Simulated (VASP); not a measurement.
# TiTe (Fm-3m) in VASP: single point with PBE

Aim: the single point of TiTe with PBE.

All numbers are computed with VASP 6.6.1; they aren't measurements. Logs are shortened: lines on timing, memory, paths and dates and some standing lists are left out, and cuts for length are marked.

## 1. The cell of the first run

The structure is cubic, space group Fm-3m (No. 225). The conventional cell has a = 5.784 Å, b = 5.784 Å, c = 5.784 Å, α = 90.00°, β = 90.00°, γ = 90.00°. Te (site symmetry m-3m) has 6 Ti at 2.89 Å within 3.8 Å. Within 3.8 Å of Ti (site symmetry m-3m) lie 6 Te at 2.89 Å.

## 2. Single point, PBE

INCAR reads:

```
ALGO     = Normal         # electronic algorithm
EDIFF    = 1E-6           # SCF threshold, eV
ENCUT    = 500            # plane-wave cutoff, eV
GGA      = PE             # functional
GGA_COMPAT= False        
ISIF     = 2              # what is computed and relaxed
ISMEAR   = 1              # smearing method
LASPH    = True           # aspherical terms in the spheres
LCHARG   = True           # write CHGCAR
LELF     = True           # ELF
LREAL    = False          # projectors in reciprocal space
LVHAR    = True         
LWAVE    = False          # write WAVECAR
NBANDS   = 16             # bands
NELM     = 120            # most SCF steps
PREC     = Accurate       # precision mode
SIGMA    = 0.04           # smearing width, eV
```

KPOINTS reads:

```
k-points
0
Gamma
  8 8 8
```

POSCAR reads:

```
TiTe
1.0
    0.0000000000      2.8920040000      2.8920040000
    2.8920040000      0.0000000000      2.8920040000
    2.8920040000      2.8920040000      0.0000000000
Te Ti
1 1
Direct
    0.0000000000      0.0000000000      0.0000000000
    0.5000000000      0.5000000000      0.5000000000
```

Potentials or basis: VASP PAW PBE potentials, release 64 (Te, Ti_sv).

Started as:

```sh
> cat potpaw_PBE.64/Te/POTCAR potpaw_PBE.64/Ti_sv/POTCAR > POTCAR
> mpirun -np 1 vasp_std > vasp.out
```

OUTCAR:

```text
EDIFF = 1E-6
   ENCUT = 500
   GGA = PE
   ISIF = 2
   ISMEAR = 1
   LASPH = True
   LREAL = False
   NELM = 120
   PREC = Accurate

 ion  position               nearest neighbor table
   1  0.000  0.000  0.000-   2 2.89   2 2.89   2 2.89   2 2.89   2 2.89   2 2.89
   2  0.500  0.500  0.500-   1 2.89   1 2.89   1 2.89   1 2.89   1 2.89   1 2.89

  LATTYP: Found a face centered cubic cell.
 ALAT       =     5.7840080000

  Lattice vectors:

 A1 = (   0.0000000000,   2.8920040000,   2.8920040000)
 A2 = (   2.8920040000,   0.0000000000,   2.8920040000)
 A3 = (   2.8920040000,   2.8920040000,   0.0000000000)

Analysis of symmetry for initial positions (statically):
=====================================================================
 Subroutine PRICEL returns:
 Original cell was already a primitive cell.

 Routine SETGRP: Setting up the symmetry group for a
 face centered cubic supercell.

 Subroutine GETGRP returns: Found 48 space group operations
 (whereof 48 operations were pure point group operations)
 out of a pool of 48 trial point group operations.

The static configuration has the point symmetry O_h .

Analysis of symmetry for dynamics (positions and initial velocities):
=====================================================================
 Subroutine PRICEL returns:
 Original cell was already a primitive cell.

 Routine SETGRP: Setting up the symmetry group for a
 face centered cubic supercell.

 Subroutine GETGRP returns: Found 48 space group operations
 (whereof 48 operations were pure point group operations)
 out of a pool of 48 trial point group operations.

The dynamic configuration has the point symmetry O_h .

 Subroutine INISYM returns: Found 48 space group operations
 (whereof 48 operations are pure point group operations),
 and found     1 'primitive' translations

----------------------------------------------------------------------------------------

                                     Primitive cell

  volume of cell :      48.3756

  direct lattice vectors                    reciprocal lattice vectors
     0.000000000  2.892004000  2.892004000    -0.172890494  0.172890494  0.172890494
     2.892004000  0.000000000  2.892004000     0.172890494 -0.172890494  0.172890494
     2.892004000  2.892004000  0.000000000     0.172890494  0.172890494 -0.172890494

  length of vectors
     4.089911279  4.089911279  4.089911279     0.299455120  0.299455120  0.299455120

  position of ions in fractional coordinates (direct lattice)
     0.000000000  0.000000000  0.000000000
     0.500000000  0.500000000  0.500000000

  ion indices of the primitive-cell ions
   primitive index   ion index
                 1           1
                 2           2

----------------------------------------------------------------------------------------

 KPOINTS: k-points

Automatic generation of k-mesh.
 Grid dimensions read from file:
 generate k-points for:    8    8    8

 Generating k-lattice:

  Cartesian coordinates                     Fractional coordinates (reciprocal lattice)
    -0.021611312  0.021611312  0.021611312     0.125000000  0.000000000  0.000000000
     0.021611312 -0.021611312  0.021611312     0.000000000  0.125000000  0.000000000
     0.021611312  0.021611312 -0.021611312     0.000000000  0.000000000  0.125000000

  Length of vectors
     0.037431890  0.037431890  0.037431890

  Shift w.r.t. Gamma in fractional coordinates (k-lattice)
     0.000000000  0.000000000  0.000000000

 Subroutine IBZKPT returns following result:
 ===========================================

 Found     29 irreducible k-points:

 Following reciprocal coordinates:
            Coordinates               Weight
  0.000000  0.000000  0.000000      1.000000
  0.125000  0.000000  0.000000      8.000000
  0.250000  0.000000  0.000000      8.000000
  0.375000  0.000000  0.000000      8.000000
  0.500000  0.000000  0.000000      4.000000
  0.125000  0.125000  0.000000      6.000000
[... 16 lines left out ...]
  0.500000  0.250000  0.125000     48.000000
 -0.375000  0.250000  0.125000     24.000000
 [... further k-points ...]
   k-points           NKPTS =     29   k-points in BZ     NKDIM =     29   number of bands    NBANDS=     16
   number of dos      NEDOS =    301   number of ions     NIONS =      2
   total plane-waves  NPLWV =  27000
   dimension x,y,z NGX =    30 NGY =   30 NGZ =   30
   dimension x,y,z NGXF=    60 NGYF=   60 NGZF=   60
   ions per type =               1   1
   NGX,Y,Z   is equivalent  to a cutoff of  12.19, 12.19, 12.19 a.u.
   NGXF,Y,Z  is equivalent  to a cutoff of  24.39, 24.39, 24.39 a.u.
 SYSTEM =  unknown system
   PREC   = accura    normal or accurate (medium, high low for compatibility)
   ISTART =      0    job   : 0-new  1-cont  2-samecut
   ICHARG =      2    charge: 1-file 2-atom 10-const
   ISPIN  =      1    spin polarized calculation?
   LNONCOLLINEAR =      F non collinear calculations
   LSORBIT =      F    spin-orbit coupling
   LASPH  =      T    aspherical Exc in radial PAW
   ENCUT  =  500.0 eV  36.75 Ry    6.06 a.u.   7.46  7.46  7.46*2*pi/ulx,y,z
   NELM   =    120;   NELMIN=  2; NELMDL= -5     # of ELM steps
   EDIFF  = 0.1E-05   stopping-criterion for ELM
   LREAL  =      F    real-space projection
   EDIFFG = 0.1E-04   stopping-criterion for IOM
   NSW    =      0    number of steps for IOM
   IBRION =     -1    ionic relax: 0-MD 1-quasi-New 2-CG
   NFREE  =      0    steps in history (QN), initial steepest desc. (CG)
   ISIF   =      2    stress and relaxation
   ISYM   =      2    0-nonsym 1-usesym 2-fastsym
   POTIM  = 0.5000    time-step for ionic-motion
   TEBEG  =    0.0;   TEEND  =   0.0 temperature during run
   PSTRESS=    0.0 pullay stress
   NELECT =      18.0000    total number of electrons
   NUPDOWN=      -1.0000    fix difference up-down
   EMIN   =  10.00;   EMAX   =-10.00  energy-range for DOS
   EFERMI =   0.00;   METHOD = LEGACY
   ISMEAR =     1;   SIGMA  =   0.04  broadening in eV -4-tet -1-fermi 0-gaus
   EFERMI_NEDOS =   21; number of points for ismear=-14 and -15
   IALGO  =     38    algorithm
   IMIX   =      4    mixing-type and parameters
     AMIX     =   0.40;   BMIX     =  1.00
     AMIX_MAG =   1.60;   BMIX_MAG =  1.00
  volume/ion in A,a.u.               =      24.19       163.23
  Fermi-wavevector in a.u.,A,eV,Ry     =   1.177489  2.225131 18.864203  1.386480
  Thomas-Fermi vector in A             =   2.313834
   LORBIT       =      0    0 simple, 1 ext, 2 COOP (PROOUT), +10 PAW based schemes
   GGA     = PE    functional components
   LHFCALC =     F    Hartree Fock is set to
   AEXX    =    0.0000 exact exchange contribution
   IVDW    =     0    specifies the selected vdW correction
   LEPSILON=     F    determine dielectric tensor
   LRPA    =     F    only Hartree local field effects (RPA)
 non-spin polarized calculation
 Methfessel and Paxton  Order N= 1 SIGMA  =   0.04
  energy-cutoff  :      500.00
  volume of cell :       48.38
 maximum number of plane-waves:      1249
 NGX is ok and might be reduce to    30
   NGX = 15   NGY = 15   NGZ = 15

 number of electron      17.9999993 magnetization

 Free energy of the ion-electron system (eV)
  ---------------------------------------------------
  ext. energy  EPLUGINS =         0.00000000
  ---------------------------------------------------
  free energy    TOTEN  =       -11.57552545 eV

  energy without entropy =      -11.57593458  energy(sigma->0) =      -11.57566183

 E-fermi :   8.4857     XC(G=0): -10.2671

 val. band max:        8.4782042314   @ k =   0.5000   0.5000   0.0000
 cond. band min:       8.5018546722   @ k =   0.1250   0.1250   0.0000
 fundamental gap:      0.0236504408
 Fermi energy:         8.4856556837

 k-point     1 :       0.0000    0.0000    0.0000
  band No.  band energies     occupation
      1     -49.3520      2.00000
      2     -25.6338      2.00000
      3     -25.6338      2.00000
      4     -25.6338      2.00000
      5      -4.9175      2.00000
      6       7.0433      2.00000
[... 8 lines left out ...]
     15      15.2527      0.00000
     16      16.4462      0.00000

 k-point     2 :       0.1250    0.0000    0.0000
  band No.  band energies     occupation
      1     -49.3518      2.00000
      2     -25.6372      2.00000
      3     -25.6340      2.00000
      4     -25.6340      2.00000
      5      -4.7692      2.00000
      6       5.7485      2.00000
[... 8 lines left out ...]
     15      14.7360      0.00000
     16      16.0947      0.00000

 k-point     3 :       0.2500    0.0000    0.0000
  band No.  band energies     occupation
      1     -49.3514      2.00000
      2     -25.6452      2.00000
      3     -25.6343      2.00000
      4     -25.6343      2.00000
      5      -4.3660      2.00000
      6       3.9493      2.00000
[... 8 lines left out ...]
     15      14.8252      0.00000
     16      14.8252      0.00000

 k-point     4 :       0.3750    0.0000    0.0000
  band No.  band energies     occupation
      1     -49.3509      2.00000
      2     -25.6533      2.00000
      3     -25.6347      2.00000
      4     -25.6347      2.00000
      5      -3.8665      2.00000
      6       2.5268      2.00000
[... 8 lines left out ...]
     15      13.5677      0.00000
     16      13.5677      0.00000

 k-point     5 :       0.5000    0.0000    0.0000
  band No.  band energies     occupation
      1     -49.3507      2.00000
      2     -25.6566      2.00000
      3     -25.6349      2.00000
      4     -25.6349      2.00000
      5      -3.6134      2.00000
      6       1.9572      2.00000
[... 8 lines left out ...]
     15      12.9173      0.00000
     16      12.9173      0.00000

 k-point     6 :       0.1250    0.1250    0.0000
  band No.  band energies     occupation
      1     -49.3518      2.00000
      2     -25.6364      2.00000
      3     -25.6349      2.00000
      4     -25.6349      2.00000
      5      -4.7235      2.00000
      6       5.4208      2.00000
[... 8 lines left out ...]
     15      14.7700      0.00000
     16      15.4682      0.00000

 k-point     7 :       0.2500    0.1250    0.0000
  band No.  band energies     occupation
      1     -49.3514      2.00000
      2     -25.6425      2.00000
      3     -25.6359      2.00000
      4     -25.6351      2.00000
      5      -4.4151      2.00000
      6       4.2610      2.00000
[... 8 lines left out ...]
     15      13.9017      0.00000
     16      14.6516      0.00000

 k-point     8 :       0.3750    0.1250    0.0000
  band No.  band energies     occupation
      1     -49.3509      2.00000
      2     -25.6503      2.00000
      3     -25.6363      2.00000
      4     -25.6358      2.00000
      5      -3.9547      2.00000
      6       2.9861      2.00000
[... 8 lines left out ...]
     15      12.8817      0.00000
     16      14.8397      0.00000

 k-point     9 :       0.5000    0.1250    0.0000
  band No.  band energies     occupation
      1     -49.3507      2.00000
      2     -25.6550      2.00000
      3     -25.6369      2.00000
      4     -25.6359      2.00000
      5      -3.6065      2.00000
      6       2.2014      2.00000
[... 8 lines left out ...]
     15      13.1459      0.00000
     16      14.0614      0.00000
[... 172 lines left out ...]
 k-point    19 :       0.5000    0.3750    0.0000
  band No.  band energies     occupation
      1     -49.3503      2.00000
      2     -25.6516      2.00000
      3     -25.6426      2.00000
      4     -25.6408      2.00000
      5      -3.5445      2.00000
      6       2.9277      2.00000
[... 8 lines left out ...]
     15      14.2201      0.00000
     16      17.2247      0.00000

 k-point    20 :      -0.3750    0.3750    0.0000
  band No.  band energies     occupation
      1     -49.3503      2.00000
      2     -25.6497      2.00000
      3     -25.6464      2.00000
      4     -25.6392      2.00000
      5      -3.4502      2.00000
      6       3.2006      2.00000
[... 8 lines left out ...]
     15      14.5705      0.00000
     16      16.3857      0.00000

 k-point    21 :       0.5000    0.5000    0.0000
  band No.  band energies     occupation
      1     -49.3502      2.00000
      2     -25.6529      2.00000
      3     -25.6418      2.00000
      4     -25.6418      2.00000
      5      -3.5257      2.00000
      6       2.8295      2.00000
[... 8 lines left out ...]
     15      14.1770      0.00000
     16      18.5746      0.00000

 k-point    22 :       0.3750    0.2500    0.1250
  band No.  band energies     occupation
      1     -49.3510      2.00000
      2     -25.6463      2.00000
      3     -25.6391      2.00000
      4     -25.6354      2.00000
      5      -4.0864      2.00000
      6       3.5122      2.00000
[... 8 lines left out ...]
     15      13.7725      0.00000
     16      14.2277      0.00000

 k-point    23 :       0.5000    0.2500    0.1250
  band No.  band energies     occupation
      1     -49.3506      2.00000
      2     -25.6509      2.00000
      3     -25.6409      2.00000
      4     -25.6364      2.00000
      5      -3.7008      2.00000
      6       2.8116      2.00000
[... 8 lines left out ...]
     15      13.1756      0.00000
     16      14.6990      0.00000

 k-point    24 :      -0.3750    0.2500    0.1250
  band No.  band energies     occupation
      1     -49.3505      2.00000
      2     -25.6530      2.00000
      3     -25.6411      2.00000
      4     -25.6371      2.00000
      5      -3.5173      2.00000
      6       2.4937      2.00000
[... 8 lines left out ...]
     15      13.4037      0.00000
     16      15.1944      0.00000

 [... further k-points ...]
[... 5 lines left out ...]
  --------------------------------------------------------------------------------------
  -------------------------------------------------------------------------------------
  Total       -1.4212827     -1.4212827     -1.4212827      0.0000000     -0.0000000      0.0000000
  in kB      -47.0721886    -47.0721886    -47.0721886      0.0000000     -0.0000000      0.0000000
  external PRESSURE =     -47.0721886 kB  Pullay stress =       0.0000000 kB

 VOLUME and BASIS-vectors are now :
 -----------------------------------------------------------------------------
  energy-cutoff  :      500.00
  volume of cell :       48.38
      direct lattice vectors                 reciprocal lattice vectors
     0.000000000  2.892004000  2.892004000    -0.172890494  0.172890494  0.172890494
     2.892004000  0.000000000  2.892004000     0.172890494 -0.172890494  0.172890494
     2.892004000  2.892004000  0.000000000     0.172890494  0.172890494 -0.172890494

 POSITION                                       TOTAL-FORCE (eV/Angst)
 -----------------------------------------------------------------------------------
      0.00000      0.00000      0.00000        -0.000000     -0.000000     -0.000000
      2.89200      2.89200      2.89200         0.000000      0.000000      0.000000
 -----------------------------------------------------------------------------------
    total drift:                                0.000000      0.000000      0.000000

  FREE ENERGIE OF THE ION-ELECTRON SYSTEM (eV)
  ---------------------------------------------------
  free  energy   TOTEN  =       -11.5755254510 eV

  energy  without entropy=      -11.5759345845  energy(sigma->0) =      -11.57566183
```

Run time: 18 s. Hardware: 1 thread of Intel Xeon Platinum 8488C (Sapphire Rapids), shared host; peak memory 0.17 GiB.

What came out:

- Free energy: -11.5755 eV
- Pressure: -4.7 GPa
- Band gap on the k mesh: zero (band 9 reaches 8.78 eV, above the bottom of band 10 at 7.79 eV)

Caveat: spin-orbit coupling is left out, which moves the levels of the heavy elements.
